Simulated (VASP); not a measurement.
# Na3Al (Pm-3m) in VASP: further runs

Runs on Na3Al. Level: PBE. Tasks: single point, relaxation of cell and atoms.

All numbers are computed with VASP 6.6.1; they aren't measurements. Logs are shortened: lines on timing, memory, paths and dates and some standing lists are left out, and cuts for length are marked.

### Step 1. The cell of the first run

Symmetry: Pm-3m, No. 221, cubic system. The conventional cell has a = 4.116 Å, b = 4.116 Å, c = 4.116 Å, α = 90.00°, β = 90.00°, γ = 90.00°. Al (site symmetry m-3m) has 12 Na at 2.91 Å within 3.8 Å. Within 3.8 Å of Na (site symmetry 4/mmm) lie 4 Al at 2.91 Å and 8 Na at 2.91 Å.

### Step 2. Single point, PBE

Input file INCAR:

```
PREC = Accurate
ENCUT = 500
EDIFF = 1E-6
ISMEAR = -1
SIGMA = 0.1
LREAL = False
LASPH = True
NELM = 120
ALGO = Normal
ISIF = 2
LWAVE = False
LCHARG = True
GGA = PE
LELF = True
LVHAR = True
NBANDS = 20
GGA_COMPAT = False
```

Input file KPOINTS:

```
Automatic mesh
0
Gamma
  4 4 4
```

Input file POSCAR:

```
Na3Al
1.0
    4.1157335993      0.0000000000      0.0000000000
    0.0000000000      4.1157335993      0.0000000000
    0.0000000000      0.0000000000      4.1157335993
Al Na
1 3
Direct
    0.0000000000      0.0000000000      0.0000000000
    0.0000000000      0.5000000000      0.5000000000
    0.5000000000      0.0000000000      0.5000000000
    0.5000000000      0.5000000000      0.0000000000
```

Potentials or basis: VASP PAW PBE potentials, release 64 (Al, Na_pv).

Command:

```bash
$ cat potpaw_PBE.64/Al/POTCAR potpaw_PBE.64/Na_pv/POTCAR > POTCAR
$ mpirun -np 1 vasp_std > vasp.out
```

OUTCAR:

```text
PREC = Accurate
   ENCUT = 500
   EDIFF = 1E-6
   ISMEAR = -1
   LREAL = False
   LASPH = True
   NELM = 120
   ISIF = 2
   GGA = PE

 ion  position               nearest neighbor table
   1  0.000  0.000  0.000-   2 2.91   3 2.91   4 2.91   2 2.91   3 2.91   2 2.91   4 2.91   2 2.91
                             3 2.91   4 2.91   3 2.91   4 2.91
   2  0.000  0.500  0.500-   1 2.91   1 2.91   1 2.91   1 2.91
   3  0.500  0.000  0.500-   1 2.91   1 2.91   1 2.91   1 2.91
   4  0.500  0.500  0.000-   1 2.91   1 2.91   1 2.91   1 2.91

  LATTYP: Found a simple cubic cell.
 ALAT       =     4.1157335993

  Lattice vectors:

 A1 = (   4.1157335993,   0.0000000000,   0.0000000000)
 A2 = (   0.0000000000,   4.1157335993,   0.0000000000)
 A3 = (   0.0000000000,   0.0000000000,   4.1157335993)

Analysis of symmetry for initial positions (statically):
=====================================================================
 Subroutine PRICEL returns:
 Original cell was already a primitive cell.

 Routine SETGRP: Setting up the symmetry group for a
 simple cubic supercell.

 Subroutine GETGRP returns: Found 48 space group operations
 (whereof 48 operations were pure point group operations)
 out of a pool of 48 trial point group operations.

The static configuration has the point symmetry O_h .

Analysis of symmetry for dynamics (positions and initial velocities):
=====================================================================
 Subroutine PRICEL returns:
 Original cell was already a primitive cell.

 Routine SETGRP: Setting up the symmetry group for a
 simple cubic supercell.

 Subroutine GETGRP returns: Found 48 space group operations
 (whereof 48 operations were pure point group operations)
 out of a pool of 48 trial point group operations.

The dynamic configuration has the point symmetry O_h .

 Subroutine INISYM returns: Found 48 space group operations
 (whereof 48 operations are pure point group operations),
 and found     1 'primitive' translations

----------------------------------------------------------------------------------------

                                     Primitive cell

  volume of cell :      69.7175

  direct lattice vectors                    reciprocal lattice vectors
     4.115733599  0.000000000  0.000000000     0.242970050  0.000000000  0.000000000
     0.000000000  4.115733599  0.000000000     0.000000000  0.242970050  0.000000000
     0.000000000  0.000000000  4.115733599     0.000000000  0.000000000  0.242970050

  length of vectors
     4.115733599  4.115733599  4.115733599     0.242970050  0.242970050  0.242970050

  position of ions in fractional coordinates (direct lattice)
     0.000000000  0.000000000  0.000000000
     0.000000000  0.500000000  0.500000000
     0.500000000  0.000000000  0.500000000
     0.500000000  0.500000000  0.000000000

  ion indices of the primitive-cell ions
   primitive index   ion index
                 1           1
                 2           2
                 3           3
                 4           4

----------------------------------------------------------------------------------------

 KPOINTS: Automatic mesh

Automatic generation of k-mesh.
 Grid dimensions read from file:
 generate k-points for:    4    4    4

 Generating k-lattice:

  Cartesian coordinates                     Fractional coordinates (reciprocal lattice)
     0.060742513  0.000000000  0.000000000     0.250000000  0.000000000  0.000000000
     0.000000000  0.060742513  0.000000000     0.000000000  0.250000000  0.000000000
     0.000000000  0.000000000  0.060742513     0.000000000  0.000000000  0.250000000

  Length of vectors
     0.060742513  0.060742513  0.060742513

  Shift w.r.t. Gamma in fractional coordinates (k-lattice)
     0.000000000  0.000000000  0.000000000

 Subroutine IBZKPT returns following result:
 ===========================================

 Found     10 irreducible k-points:

 Following reciprocal coordinates:
            Coordinates               Weight
  0.000000  0.000000  0.000000      1.000000
  0.250000  0.000000  0.000000      6.000000
  0.500000  0.000000  0.000000      3.000000
  0.250000  0.250000  0.000000     12.000000
  0.500000  0.250000  0.000000     12.000000
  0.500000  0.500000  0.000000      3.000000
  0.250000  0.250000  0.250000      8.000000
  0.500000  0.250000  0.250000     12.000000
  0.500000  0.500000  0.250000      6.000000
  0.500000  0.500000  0.500000      1.000000
   k-points           NKPTS =     10   k-points in BZ     NKDIM =     10   number of bands    NBANDS=     20
   number of dos      NEDOS =    301   number of ions     NIONS =      4
   total plane-waves  NPLWV =  27000
   dimension x,y,z NGX =    30 NGY =   30 NGZ =   30
   dimension x,y,z NGXF=    60 NGYF=   60 NGZF=   60
   ions per type =               1   3
   NGX,Y,Z   is equivalent  to a cutoff of  12.12, 12.12, 12.12 a.u.
   NGXF,Y,Z  is equivalent  to a cutoff of  24.24, 24.24, 24.24 a.u.
 SYSTEM =  unknown system
   PREC   = accura    normal or accurate (medium, high low for compatibility)
   ISTART =      0    job   : 0-new  1-cont  2-samecut
   ICHARG =      2    charge: 1-file 2-atom 10-const
   ISPIN  =      1    spin polarized calculation?
   LNONCOLLINEAR =      F non collinear calculations
   LSORBIT =      F    spin-orbit coupling
   LASPH  =      T    aspherical Exc in radial PAW
   ENCUT  =  500.0 eV  36.75 Ry    6.06 a.u.   7.50  7.50  7.50*2*pi/ulx,y,z
   NELM   =    120;   NELMIN=  2; NELMDL= -5     # of ELM steps
   EDIFF  = 0.1E-05   stopping-criterion for ELM
   LREAL  =      F    real-space projection
   EDIFFG = 0.1E-04   stopping-criterion for IOM
   NSW    =      0    number of steps for IOM
   IBRION =     -1    ionic relax: 0-MD 1-quasi-New 2-CG
   NFREE  =      0    steps in history (QN), initial steepest desc. (CG)
   ISIF   =      2    stress and relaxation
   ISYM   =      2    0-nonsym 1-usesym 2-fastsym
   POTIM  = 0.5000    time-step for ionic-motion
   TEBEG  =    0.0;   TEEND  =   0.0 temperature during run
   PSTRESS=    0.0 pullay stress
   NELECT =      24.0000    total number of electrons
   NUPDOWN=      -1.0000    fix difference up-down
   EMIN   =  10.00;   EMAX   =-10.00  energy-range for DOS
   EFERMI =   0.00;   METHOD = LEGACY
   ISMEAR =    -1;   SIGMA  =   0.10  broadening in eV -4-tet -1-fermi 0-gaus
   EFERMI_NEDOS =   21; number of points for ismear=-14 and -15
   IALGO  =     38    algorithm
   IMIX   =      4    mixing-type and parameters
     AMIX     =   0.40;   BMIX     =  1.00
     AMIX_MAG =   1.60;   BMIX_MAG =  1.00
  volume/ion in A,a.u.               =      17.43       117.62
  Fermi-wavevector in a.u.,A,eV,Ry     =   1.147355  2.168187 17.911044  1.316425
  Thomas-Fermi vector in A             =   2.284036
   LORBIT       =      0    0 simple, 1 ext, 2 COOP (PROOUT), +10 PAW based schemes
   GGA     = PE    functional components
   LHFCALC =     F    Hartree Fock is set to
   AEXX    =    0.0000 exact exchange contribution
   IVDW    =     0    specifies the selected vdW correction
   LEPSILON=     F    determine dielectric tensor
   LRPA    =     F    only Hartree local field effects (RPA)
 non-spin polarized calculation
  energy-cutoff  :      500.00
  volume of cell :       69.72
 maximum number of plane-waves:      1800
   NGX = 15   NGY = 15   NGZ = 15

 number of electron      24.0000025 magnetization

 Free energy of the ion-electron system (eV)
  ---------------------------------------------------
  ext. energy  EPLUGINS =         0.00000000
  ---------------------------------------------------
  free energy    TOTEN  =        -5.16082279 eV

  energy without entropy =       -5.09233905  energy(sigma->0) =       -5.12658092

 E-fermi :   4.0711     XC(G=0):  -9.1648

 val. band max:        4.0695021180   @ k =   0.5000   0.2500   0.2500
 cond. band min:       4.1502348588   @ k =   0.5000   0.5000   0.2500
 fundamental gap:      0.0807327408
 Fermi energy:         4.0710511164

 k-point     1 :       0.0000    0.0000    0.0000
  band No.  band energies     occupation
      1     -20.4388      2.00000
      2     -20.4388      2.00000
      3     -20.4388      2.00000
      4     -20.2125      2.00000
      5     -20.2125      2.00000
      6     -20.2125      2.00000
[... 12 lines left out ...]
     19      12.0760      0.00000
     20      13.6040      0.00000

 k-point     2 :       0.2500    0.0000    0.0000
  band No.  band energies     occupation
      1     -20.4190      2.00000
      2     -20.4190      2.00000
      3     -20.4089      2.00000
      4     -20.2222      2.00000
      5     -20.2222      2.00000
      6     -20.2165      2.00000
[... 12 lines left out ...]
     19      11.7451      0.00000
     20      12.5743      0.00000

 k-point     3 :       0.5000    0.0000    0.0000
  band No.  band energies     occupation
      1     -20.3945      2.00000
      2     -20.3945      2.00000
      3     -20.3519      2.00000
      4     -20.2831      2.00000
      5     -20.2402      2.00000
      6     -20.2402      2.00000
[... 12 lines left out ...]
     19      13.5456      0.00000
     20      13.7786      0.00000

 k-point     4 :       0.2500    0.2500    0.0000
  band No.  band energies     occupation
      1     -20.4457      2.00000
      2     -20.3985      2.00000
      3     -20.3488      2.00000
      4     -20.2889      2.00000
      5     -20.2258      2.00000
      6     -20.2229      2.00000
[... 107 lines left out ...]
 k-point     9 :       0.5000    0.5000    0.2500
  band No.  band energies     occupation
      1     -20.5389      2.00000
      2     -20.3697      2.00000
      3     -20.3313      2.00000
      4     -20.3313      2.00000
      5     -20.2730      2.00000
      6     -20.2304      2.00000
[... 12 lines left out ...]
     19      15.3032      0.00000
     20      15.3060      0.00000

 k-point    10 :       0.5000    0.5000    0.5000
  band No.  band energies     occupation
      1     -20.5836      2.00000
      2     -20.3682      2.00000
      3     -20.3682      2.00000
      4     -20.3682      2.00000
      5     -20.2302      2.00000
      6     -20.2302      2.00000
[... 12 lines left out ...]
     19      16.8347      0.00000
     20      18.3522      0.00000

------------------------ aborting loop because EDIFF is reached ----------------------------------------

  FORCE on cell =-STRESS in cart. coord.  units (eV):
  Direction    XX          YY          ZZ          XY          YZ          ZX
  --------------------------------------------------------------------------------------
  -------------------------------------------------------------------------------------
  Total        8.7437888      8.7437888      8.7437888     -0.0000000     -0.0000000     -0.0000000
  in kB      200.9409589    200.9409589    200.9409589     -0.0000000     -0.0000000     -0.0000000
  external PRESSURE =     200.9409589 kB  Pullay stress =       0.0000000 kB

 VOLUME and BASIS-vectors are now :
 -----------------------------------------------------------------------------
  energy-cutoff  :      500.00
  volume of cell :       69.72
      direct lattice vectors                 reciprocal lattice vectors
     4.115733599  0.000000000  0.000000000     0.242970050  0.000000000  0.000000000
     0.000000000  4.115733599  0.000000000     0.000000000  0.242970050  0.000000000
     0.000000000  0.000000000  4.115733599     0.000000000  0.000000000  0.242970050

 POSITION                                       TOTAL-FORCE (eV/Angst)
 -----------------------------------------------------------------------------------
      0.00000      0.00000      0.00000         0.000000      0.000000      0.000000
      0.00000      2.05787      2.05787         0.000000      0.000000      0.000000
      2.05787      0.00000      2.05787         0.000000      0.000000      0.000000
      2.05787      2.05787      0.00000         0.000000      0.000000      0.000000
 -----------------------------------------------------------------------------------
    total drift:                                0.000000      0.000000     -0.000000

  FREE ENERGIE OF THE ION-ELECTRON SYSTEM (eV)
  ---------------------------------------------------
  free  energy   TOTEN  =        -5.1608227931 eV

  energy  without entropy=       -5.0923390505  energy(sigma->0) =       -5.12658092
```

Run time: 9.2 s. Hardware: 1 thread of Intel Xeon (Emerald Rapids), shared host; peak memory 0.16 GiB.

Results:

```
Free energy            : -5.1608 eV
Pressure               : 20.1 GPa
Band gap on the k mesh : zero (bands 12 and 13 overlap by 2.82 eV)
```

Caveat: the k points lie up to 0.38 Å⁻¹ apart, too coarse for converged energies and pressures of a metal.

### Step 3. Relaxation of cell and atoms, PBE, target pressure 40 GPa, at which the enthalpy is minimised

This run uses another cell than the first one, of 28.17 Å³/atom.

Input file INCAR:

```
SYSTEM = Na3Al
  ALGO = Normal
  EDIFF = 1E-7
  EDIFFG = -0.01
  ENCUT = 500
  GGA = PE
  GGA_COMPAT = .False.
  IBRION = 2
  ISIF = 3
  ISMEAR = -1
  LASPH = .True.
  LCHARG = .False.
  LREAL = .False.
  LWAVE = .False.
  NELM = 120
  NELMIN = 4
  NSW = 80
  PREC = Accurate
  PSTRESS = 400.0
  SIGMA = 0.1
```

Input file KPOINTS:

```
k-points
0
Gamma
  4 4 4
  0 0 0
```

Input file POSCAR:

```
Na3Al
1.0
    4.8300000000      0.0000000000      0.0000000000
    0.0000000000      4.8300000000      0.0000000000
    0.0000000000      0.0000000000      4.8300000000
Al Na
1 3
Direct
    0.0000000000      0.0000000000      0.0000000000
    0.0000000000      0.5000000000      0.5000000000
    0.5000000000      0.0000000000      0.5000000000
    0.5000000000      0.5000000000      0.0000000000
```

Potentials or basis: VASP PAW PBE potentials, release 64 (Al, Na_pv).

Command:

```bash
$ cat potpaw_PBE.64/Al/POTCAR potpaw_PBE.64/Na_pv/POTCAR > POTCAR
$ mpirun -np 1 vasp_std > vasp.out
```

Run time: 64 s. Hardware: 1 thread of Intel Xeon 8481C, shared host; peak memory 0.21 GiB.

The run converged. Its results:

* Free energy: -3.0528 eV
* Relaxed volume: 14.50 Å³/atom
* Relaxed cell: a = 3.871 Å, b = 3.871 Å, c = 3.871 Å, α = 90.00°, β = 90.00°, γ = 90.00°
* Space group after relaxing (to 0.1 Å): Pm-3m (No. 221)
* Energy change on relaxing (the run minimises the enthalpy): +990.7 meV/atom
* Ionic steps: 5
* Pressure after relaxing: 40.0 GPa
* Band gap on the k mesh: zero (bands 12 and 13 overlap by 3.19 eV)

The path:
| step | energy change (eV) | largest force (eV/Å) | pressure (GPa) | volume (Å³) |
| --- | --- | --- | --- | --- |
| 1 | 0.0000 | 0.0000 | 0.30 | 112.68 |
| 2 | 20.2368 | 0.0000 | 231.83 | 32.87 |
| 3 | 3.0540 | 0.0000 | 31.32 | 62.09 |
| 4 | 3.6401 | 0.0000 | 36.92 | 59.33 |
| 5 | 3.9629 | 0.0000 | 40.03 | 57.98 |

Final structure:
```
CELL_PARAMETERS angstrom
3.87051 0.00000 0.00000
0.00000 3.87051 0.00000
0.00000 0.00000 3.87051
ATOMIC_POSITIONS crystal
Al 0.00000 0.00000 0.00000
Na 0.00000 0.50000 0.50000
Na 0.50000 0.00000 0.50000
Na 0.50000 0.50000 0.00000
```

Levels at points of the mesh, in eV from the Fermi level:
```
           k point  band 9  band 10  band 11  band 12  band 13  band 14  band 15  band 16
(0.00, 0.00, 0.00)  -24.44    -7.61     1.48     1.48     1.48     1.71     3.04     3.04
(0.50, 0.00, 0.00)  -24.46    -5.87    -3.87     2.19     2.19     3.26     3.86     5.15
(0.50, 0.50, 0.00)  -24.38    -4.47    -2.24    -2.24    -0.47     2.87     6.44     6.62
(0.50, 0.50, 0.50)  -24.38    -3.37    -0.99    -0.99    -0.99     1.41     2.19     2.19
```

Caveat: the cell is relaxed towards a set pressure, so the run minimises the enthalpy, not the energy; the volume moved by over 15 % at a fixed basis, so the end points are rough.

(Part 1 of 2 ends here.)

The gap in the log of VASP goes by the Fermi energy; the results here count the filled bands.